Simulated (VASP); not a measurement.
# B3F2 (P-6m2) in VASP: further runs

The runs below take B3F2 through single point, with PBE.

Program: VASP 6.6.1. These are calculated values, not measurements. Logs are shortened: lines on timing, memory, paths and dates and some standing lists are left out, and cuts for length are marked.

## Step 1: The cell of the first run

Symmetry: P-6m2, No. 187, hexagonal system. The conventional cell has a = 4.105 Å, b = 4.105 Å, c = 3.206 Å, α = 90.00°, β = 90.00°, γ = 120.00°. B (site symmetry 3m) has 2 B at 1.54 to 1.66 Å within 2.1 Å. B (site symmetry -6m2) has 2 F at 1.60 Å within 2.1 Å. Within 2.1 Å of F (site symmetry -6m2) lie 2 B at 1.60 Å. F (site symmetry -6m2) has 15 B at 2.37 to 3.40 Å and 8 F at 2.86 to 3.21 Å within 3.4 Å.

The cell was generated, and may not be a known phase.

## Step 2: Single point, PBE, collinear spin

The input, INCAR:

```
PREC = Accurate
ENCUT = 520
EDIFF = 1E-7
ISMEAR = 0
SIGMA = 0.1
LREAL = False
LASPH = True
NELM = 150
ALGO = Normal
ISIF = 2
LWAVE = False
LCHARG = True
ISPIN = 2
MAGMOM = 0 0 0 1 1
LORBIT = 11
GGA = PE
LELF = True
LVHAR = True
NBANDS = 24
```

The input, KPOINTS:

```
Automatic mesh
0
Gamma
  6 6 6
```

The input, POSCAR:

```
B3F2
1.0
    4.1045302032      0.0000000000      0.0000000000
   -2.0522651016      3.5546274266      0.0000000000
    0.0000000000      0.0000000000      3.2059357681
B F
3 2
Direct
    0.6666666667      0.3333333333      0.2596696783
    0.6666666667      0.3333333333      0.7403303217
    0.0000000000      0.0000000000      0.5000000000
    0.0000000000      0.0000000000      0.0000000000
    0.3333333333      0.6666666667      0.5000000000
```

Potentials or basis: VASP PAW PBE potentials, release 64 (B, F).

Started as:

```sh
> cat potpaw_PBE.64/B/POTCAR potpaw_PBE.64/F/POTCAR > POTCAR
> mpirun -np 1 vasp_std > vasp.out
```

OUTCAR:

```text
PREC = Accurate
   ENCUT = 520
   EDIFF = 1E-7
   ISMEAR = 0
   LREAL = False
   LASPH = True
   NELM = 150
   ISIF = 2
   ISPIN = 2
   LORBIT = 11
   GGA = PE

 ion  position               nearest neighbor table
   1  0.667  0.333  0.260-   2 1.54   2 1.66
   2  0.667  0.333  0.740-   1 1.54   1 1.66
   3  0.000  0.000  0.500-   4 1.60   4 1.60
   4  0.000  0.000  0.000-   3 1.60   3 1.60
   5  0.333  0.667  0.500-

  LATTYP: Found a hexagonal cell.
 ALAT       =     4.1045302032
 C/A-ratio  =     0.7810725246

  Lattice vectors:

 A1 = (   4.1045302032,   0.0000000000,   0.0000000000)
 A2 = (  -2.0522651016,   3.5546274266,   0.0000000000)
 A3 = (   0.0000000000,   0.0000000000,   3.2059357681)

Analysis of symmetry for initial positions (statically):
=====================================================================
 Subroutine PRICEL returns:
 Original cell was already a primitive cell.

 Routine SETGRP: Setting up the symmetry group for a
 hexagonal supercell.

 Subroutine GETGRP returns: Found 12 space group operations
 (whereof 12 operations were pure point group operations)
 out of a pool of 24 trial point group operations.

The static configuration has the point symmetry D_3h.

Analysis of symmetry for dynamics (positions and initial velocities):
=====================================================================
 Subroutine PRICEL returns:
 Original cell was already a primitive cell.

 Routine SETGRP: Setting up the symmetry group for a
 hexagonal supercell.

 Subroutine GETGRP returns: Found 12 space group operations
 (whereof 12 operations were pure point group operations)
 out of a pool of 24 trial point group operations.

The dynamic configuration has the point symmetry D_3h.

Analysis of structural, dynamic, and magnetic symmetry:
=====================================================================
 Subroutine PRICEL returns:
 Original cell was already a primitive cell.

 Routine SETGRP: Setting up the symmetry group for a
 hexagonal supercell.

 Subroutine GETGRP returns: Found 12 space group operations
 (whereof 12 operations were pure point group operations)
 out of a pool of 24 trial point group operations.

The overall configuration has the point symmetry D_3h.

 Subroutine INISYM returns: Found 12 space group operations
 (whereof 12 operations are pure point group operations),
 and found     1 'primitive' translations

----------------------------------------------------------------------------------------

                                     Primitive cell

  volume of cell :      46.7748

  direct lattice vectors                    reciprocal lattice vectors
     4.104530203  0.000000000  0.000000000     0.243633242  0.140661718  0.000000000
    -2.052265102  3.554627427  0.000000000     0.000000000  0.281323436  0.000000000
     0.000000000  0.000000000  3.205935768     0.000000000  0.000000000  0.311921408

  length of vectors
     4.104530203  4.104530203  3.205935768     0.281323436  0.281323436  0.311921408

  position of ions in fractional coordinates (direct lattice)
     0.666666667  0.333333333  0.259669678
     0.666666667  0.333333333  0.740330322
     0.000000000  0.000000000  0.500000000
     0.000000000  0.000000000  0.000000000
     0.333333333  0.666666667  0.500000000

  ion indices of the primitive-cell ions
   primitive index   ion index
                 1           1
                 2           2
                 3           3
                 4           4
                 5           5

----------------------------------------------------------------------------------------

 KPOINTS: Automatic mesh

Automatic generation of k-mesh.
 Grid dimensions read from file:
 generate k-points for:    6    6    6

 Generating k-lattice:

  Cartesian coordinates                     Fractional coordinates (reciprocal lattice)
     0.040605540  0.023443620  0.000000000     0.166666667  0.000000000  0.000000000
     0.000000000  0.046887239  0.000000000     0.000000000  0.166666667  0.000000000
     0.000000000  0.000000000  0.051986901     0.000000000  0.000000000  0.166666667

  Length of vectors
     0.046887239  0.046887239  0.051986901

  Shift w.r.t. Gamma in fractional coordinates (k-lattice)
     0.000000000  0.000000000  0.000000000

 Subroutine IBZKPT returns following result:
 ===========================================

 Found     28 irreducible k-points:

 Following reciprocal coordinates:
            Coordinates               Weight
  0.000000  0.000000  0.000000      1.000000
  0.166667  0.000000  0.000000      6.000000
  0.333333 -0.000000  0.000000      6.000000
  0.500000 -0.000000  0.000000      3.000000
  0.166667  0.166667  0.000000      6.000000
  0.333333  0.166667  0.000000     12.000000
[... 16 lines left out ...]
  0.166667  0.000000  0.500000      6.000000
  0.333333 -0.000000  0.500000      6.000000
 [... further k-points ...]
   k-points           NKPTS =     28   k-points in BZ     NKDIM =     28   number of bands    NBANDS=     24
   number of dos      NEDOS =    301   number of ions     NIONS =      5
   total plane-waves  NPLWV =  24576
   dimension x,y,z NGX =    32 NGY =   32 NGZ =   24
   dimension x,y,z NGXF=    64 NGYF=   64 NGZF=   48
   ions per type =               3   2
   NGX,Y,Z   is equivalent  to a cutoff of  12.96, 12.96, 12.45 a.u.
   NGXF,Y,Z  is equivalent  to a cutoff of  25.92, 25.92, 24.89 a.u.
 SYSTEM =  unknown system
   PREC   = accura    normal or accurate (medium, high low for compatibility)
   ISTART =      0    job   : 0-new  1-cont  2-samecut
   ICHARG =      2    charge: 1-file 2-atom 10-const
   ISPIN  =      2    spin polarized calculation?
   LNONCOLLINEAR =      F non collinear calculations
   LSORBIT =      F    spin-orbit coupling
   LASPH  =      T    aspherical Exc in radial PAW
   ENCUT  =  520.0 eV  38.22 Ry    6.18 a.u.   7.63  7.63  5.96*2*pi/ulx,y,z
   NELM   =    150;   NELMIN=  2; NELMDL= -5     # of ELM steps
   EDIFF  = 0.1E-06   stopping-criterion for ELM
   LREAL  =      F    real-space projection
   EDIFFG = 0.1E-05   stopping-criterion for IOM
   NSW    =      0    number of steps for IOM
   IBRION =     -1    ionic relax: 0-MD 1-quasi-New 2-CG
   NFREE  =      0    steps in history (QN), initial steepest desc. (CG)
   ISIF   =      2    stress and relaxation
   ISYM   =      2    0-nonsym 1-usesym 2-fastsym
   POTIM  = 0.5000    time-step for ionic-motion
   TEBEG  =    0.0;   TEEND  =   0.0 temperature during run
   PSTRESS=    0.0 pullay stress
   NELECT =      23.0000    total number of electrons
   NUPDOWN=      -1.0000    fix difference up-down
   EMIN   =  10.00;   EMAX   =-10.00  energy-range for DOS
   EFERMI =   0.00;   METHOD = LEGACY
   ISMEAR =     0;   SIGMA  =   0.10  broadening in eV -4-tet -1-fermi 0-gaus
   EFERMI_NEDOS =   21; number of points for ismear=-14 and -15
   IALGO  =     38    algorithm
   IMIX   =      4    mixing-type and parameters
     AMIX     =   0.40;   BMIX     =  1.00
     AMIX_MAG =   1.60;   BMIX_MAG =  1.00
  volume/ion in A,a.u.               =       9.35        63.13
  Fermi-wavevector in a.u.,A,eV,Ry     =   1.292151  2.441812 22.717030  1.669655
  Thomas-Fermi vector in A             =   2.423877
   LORBIT       =     11    0 simple, 1 ext, 2 COOP (PROOUT), +10 PAW based schemes
   GGA     = PE    functional components
   LHFCALC =     F    Hartree Fock is set to
   AEXX    =    0.0000 exact exchange contribution
   IVDW    =     0    specifies the selected vdW correction
   LEPSILON=     F    determine dielectric tensor
   LRPA    =     F    only Hartree local field effects (RPA)
 spin polarized calculation
 Gauss-broadening in eV      SIGMA  =   0.10
  energy-cutoff  :      520.00
  volume of cell :       46.77
 maximum number of plane-waves:      1274
 NGX is ok and might be reduce to    32

 number of electron      22.9999982 magnetization      -0.0000020

 number of electron      22.9999982 magnetization       0.0000105

 Free energy of the ion-electron system (eV)
  ---------------------------------------------------
  ext. energy  EPLUGINS =         0.00000000
  ---------------------------------------------------
  free energy    TOTEN  =       -21.68230364 eV

  energy without entropy =      -21.67162188  energy(sigma->0) =      -21.67696276

 E-fermi :   3.1452     XC(G=0): -10.5685

 val. band max:        3.1327139702   @ k =   0.1667   0.1667   0.3333
 cond. band min:       3.1553958678   @ k =   0.5000  -0.0000   0.5000
 fundamental gap:      0.0226818977
 Fermi energy:         3.1452410626

 spin component 1

 k-point     1 :       0.0000    0.0000    0.0000
  band No.  band energies     occupation
      1     -23.4083      1.00000
      2     -19.1868      1.00000
      3      -7.7535      1.00000
      4      -6.0576      1.00000
      5      -4.6233      1.00000
      6      -4.6233      1.00000
[... 15 lines left out ...]
     22      19.4746      0.00000
     23      20.9257      0.00000

 k-point     2 :       0.1667    0.0000    0.0000
  band No.  band energies     occupation
      1     -23.3986      1.00000
      2     -19.1877      1.00000
      3      -7.7447      1.00000
      4      -6.4172      1.00000
      5      -4.7610      1.00000
      6      -4.4319      1.00000
[... 15 lines left out ...]
     22      19.0781      0.00000
     23      21.2642      0.00000
[... 544 lines left out ...]
     22      17.6593      0.00000
     23      20.7632      0.00000

 k-point    24 :       0.3333   -0.0000    0.5000
  band No.  band energies     occupation
      1     -23.3412      1.00000
      2     -19.1266      1.00000
      3      -8.9181      1.00000
      4      -5.0367      1.00000
      5      -4.4745      1.00000
      6      -3.9254      1.00000
[... 15 lines left out ...]
     22      18.7432      0.00000
     23      20.8703      0.00000

 [... further k-points ...]

 spin component 2

 k-point     1 :       0.0000    0.0000    0.0000
  band No.  band energies     occupation
      1     -23.4083      1.00000
      2     -19.1868      1.00000
      3      -7.7536      1.00000
      4      -6.0576      1.00000
      5      -4.6233      1.00000
      6      -4.6233      1.00000
[... 15 lines left out ...]
     22      19.4746      0.00000
     23      20.9284      0.00000

 k-point     2 :       0.1667    0.0000    0.0000
  band No.  band energies     occupation
      1     -23.3986      1.00000
      2     -19.1877      1.00000
      3      -7.7447      1.00000
      4      -6.4172      1.00000
      5      -4.7610      1.00000
      6      -4.4319      1.00000
[... 15 lines left out ...]
     22      19.0781      0.00000
     23      21.2642      0.00000
[... 544 lines left out ...]
     22      17.6593      0.00000
     23      20.7632      0.00000

 k-point    24 :       0.3333   -0.0000    0.5000
  band No.  band energies     occupation
      1     -23.3412      1.00000
      2     -19.1266      1.00000
      3      -8.9181      1.00000
      4      -5.0367      1.00000
      5      -4.4745      1.00000
      6      -3.9254      1.00000
[... 15 lines left out ...]
     22      18.7432      0.00000
     23      20.8703      0.00000

 [... further k-points ...]

 [bands above 23 left out]

------------------------ aborting loop because EDIFF is reached ----------------------------------------

  FORCE on cell =-STRESS in cart. coord.  units (eV):
  Direction    XX          YY          ZZ          XY          YZ          ZX
  --------------------------------------------------------------------------------------
  -------------------------------------------------------------------------------------
  Total       -0.0978736     -0.0978736      0.0081855      0.0000000      0.0000000      0.0000000
  in kB       -3.3524610     -3.3524610      0.2803783      0.0000000      0.0000000      0.0000000
  external PRESSURE =      -2.1415146 kB  Pullay stress =       0.0000000 kB

 VOLUME and BASIS-vectors are now :
 -----------------------------------------------------------------------------
  energy-cutoff  :      520.00
  volume of cell :       46.77
      direct lattice vectors                 reciprocal lattice vectors
     4.104530203  0.000000000  0.000000000     0.243633242  0.140661718  0.000000000
    -2.052265102  3.554627427  0.000000000     0.000000000  0.281323436  0.000000000
     0.000000000  0.000000000  3.205935768     0.000000000  0.000000000  0.311921408

 POSITION                                       TOTAL-FORCE (eV/Angst)
 -----------------------------------------------------------------------------------
      2.05227      1.18488      0.83248         0.000000     -0.000000      0.027288
      2.05227      1.18488      2.37345         0.000000     -0.000000     -0.027288
      0.00000      0.00000      1.60297         0.000000      0.000000      0.000000
      0.00000      0.00000      0.00000         0.000000      0.000000      0.000000
     -0.00000      2.36975      1.60297        -0.000000      0.000000      0.000000
 -----------------------------------------------------------------------------------
    total drift:                                0.000002     -0.000001     -0.000000

  FREE ENERGIE OF THE ION-ELECTRON SYSTEM (eV)
  ---------------------------------------------------
  free  energy   TOTEN  =       -21.6823036442 eV

  energy  without entropy=      -21.6716218832  energy(sigma->0) =      -21.67696276

 total charge

# of ion       s       p       d       tot
------------------------------------------
    1        0.777   1.060   0.000   1.838
    2        0.777   1.060   0.000   1.838
    3        0.624   0.721   0.000   1.345
    4        1.766   4.345   0.000   6.111
    5        1.762   4.227   0.000   5.989
--------------------------------------------------
tot          5.707  11.413   0.000  17.120

 magnetization (x)

# of ion       s       p       d       tot
------------------------------------------
    1       -0.000  -0.000   0.000  -0.000
    2       -0.000  -0.000   0.000  -0.000
    3        0.000   0.000   0.000   0.000
    4        0.000   0.000   0.000   0.000
    5        0.000   0.000   0.000   0.000
--------------------------------------------------
tot          0.000   0.000   0.000   0.000
```

Run time: 55 s. Hardware: 1 thread of Intel Xeon 8481C, shared host; peak memory 0.2 GiB.

Results:

| Property | Result |
| --- | --- |
| Free energy | -21.6823 eV |
| Pressure | -0.2 GPa |
| Largest force | 0.027 eV/Å |
| Net moment | 0.00 μB per cell |
| Valence electrons inside the program's atomic spheres | B 1.84, 1.34 (each value once); F 6.11, 5.99 |

Forces in eV/Å, atoms in the order of the input:
```
B    0.000  0.000  0.027
B    0.000  0.000 -0.027
B    0.000  0.000  0.000
F    0.000  0.000  0.000
F    0.000  0.000  0.000
```

## Step 3: Single point, PBE

The input, INCAR:

```
SYSTEM = B3F2
PREC = Accurate
ENCUT = 520
EDIFF = 1E-6
ISMEAR = 0
SIGMA = 0.1
LREAL = .False.
LASPH = .True.
NELM = 60
ALGO = Normal
ISIF = 2
LWAVE = .False.
LCHARG = .False.
GGA = PE
NBANDS = 20
```

The input, KPOINTS:

```
Automatic mesh
0
Gamma
  6 6 6
  0 0 0
```

POSCAR is that of step 2.

Potentials or basis: VASP PAW PBE potentials, release 64 (B, F).

Started as:

```sh
> cat potpaw_PBE.64/B/POTCAR potpaw_PBE.64/F/POTCAR > POTCAR
> mpirun -np 1 vasp_std > vasp.out
```

Wall time 32 s (1 thread of Intel Xeon 8481C, shared host); peak memory 0.16 GiB.

Results (log left out):

- Free energy: -21.6823 eV
- Pressure: -0.2 GPa
- Largest force: 0.027 eV/Å
- Band gap on the k mesh: zero (an odd number of electrons rules out a gap without spin polarisation)

Forces on the atoms (eV/Å):
```
B    0.000  0.000  0.027
B    0.000  0.000 -0.027
B    0.000  0.000  0.000
F    0.000  0.000  0.000
F    0.000  0.000  0.000
```

Stress tensor (GPa, compression positive):
```
-0.35  0.00  0.00
 0.00 -0.35  0.00
 0.00  0.00  0.02
```

Levels at points of the mesh, in eV from the Fermi level:
```
           k point  band 10  band 11  band 12  band 13  band 14  band 15
(0.00, 0.00, 0.00)    -3.17    -0.75    -0.75    -0.41     4.66     4.66
(0.50, 0.00, 0.00)    -3.18    -1.71     0.24     1.48     4.71     4.88
(0.00, 0.00, 0.50)    -3.26    -0.80    -0.80     2.95     2.95     3.19
(0.50, 0.00, 0.50)    -3.31     0.01     0.58     2.49     3.09     3.24
```

Caveat: an odd number of electrons without spin polarisation forces a metal; a magnetic or distorted state may lie lower.

The gap in the log of VASP goes by the Fermi energy; the results here count the filled bands.